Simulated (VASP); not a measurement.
KCl:

```
K Cl
1.0
     0.00000    3.29449    3.29449
     3.29449    0.00000    3.29449
     3.29449    3.29449    0.00000
K Cl
1 1
Direct
  0.00000 0.00000 0.00000
  0.50000 0.50000 0.50000
```

```yaml
Program: VASP 6.6.1
Task: relaxation of cell and atoms
Functional: PBE
Potentials_or_basis: VASP PAW PBE potentials, release 64 (K_sv, Cl)
Cutoff: 500 eV
k_mesh: 6 × 6 × 6
Occupations: gaussian, width 0.02 eV
Spin: no spin polarisation
```

At the start: pressure -1.2 GPa; volume 35.76 Å³/atom.

Q: How do energy, volume and symmetry change on relaxing?

A: Over 4 steps the energy falls by 13.8 meV/atom and the volume is 32.51 Å³/atom (-9.1 %); space group Fm-3m (No. 225, to 0.05 Å).

Step by step:
```
step  energy change (eV)  largest force (eV/Å)  pressure (GPa)  volume (Å³)
   1              0.0000                0.0000           -1.25        71.51
   2             -0.0183                0.0000           -0.79        68.67
   3             -0.0275                0.0000           -0.10        65.45
   4             -0.0276                0.0000            0.01        65.02
```

Final structure:
```
K Cl
1.0
     0.00000    3.19159    3.19159
     3.19159    0.00000    3.19159
     3.19159    3.19159    0.00000
K Cl
1 1
Cartesian
  3.1916 3.1916 6.3832
  3.1916 3.1916 3.1916
```

Run time: the PBE cell relaxation behind this (2 atoms in its input) took 46 s on one MPI rank of Intel Xeon Platinum 8488C (Sapphire Rapids). The command was `mpirun -np 1 vasp_std > vasp.out`. The host was shared with other jobs, which can slow a run.
